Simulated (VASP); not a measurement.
A run of VASP 6.6.1 is set up as follows.

Contents of INCAR:

```
SYSTEM = Au
PREC = Accurate
ENCUT = 520
EDIFF = 1E-7
ISMEAR = 0
SIGMA = 0.1
LREAL = .FALSE.
LASPH = .TRUE.
NELM = 100
ALGO = Fast
ISIF = 2
LWAVE = .FALSE.
LCHARG = .TRUE.
GGA = PS
LELF = .TRUE.
LVHAR = .TRUE.
NBANDS = 18
```

File KPOINTS:

```
regular mesh
0
G
  16 16 10
  0 0 0
```

File POSCAR:

```
Au
1.0
    1.3671286551     -2.4002870284      0.0000000000
    1.3671286551      2.4002870284      0.0000000000
    0.0000000000      0.0000000000      4.5921654631
Au
2
Direct
    0.6648984659      0.3351015341      0.2500000000
    0.3351015341      0.6648984659      0.7500000000
```

Potentials or basis: VASP PAW PBE potentials, release 64 (Au).

Run with:

```console
$ cat potpaw_PBE.64/Au/POTCAR > POTCAR
$ mpirun -np 1 vasp_std > vasp.out
```

(1) Predict the pressure.

(2) Estimate the band gap on the k mesh.

Results:

(1) 29.6 GPa.

(2) zero (bands 11 and 12 overlap by 7.16 eV).

Caveat: the cell stands under pressure; the PAW data sets were made with another functional, which shifts forces and pressure a little; spin-orbit coupling is left out, which moves the levels of the heavy elements.

Run time: the PBEsol single point behind this (2 atoms in its input) took 2.6 min of wall time on one MPI rank of Intel Xeon Platinum 8488C (Sapphire Rapids). The host was shared, so the time is rough.
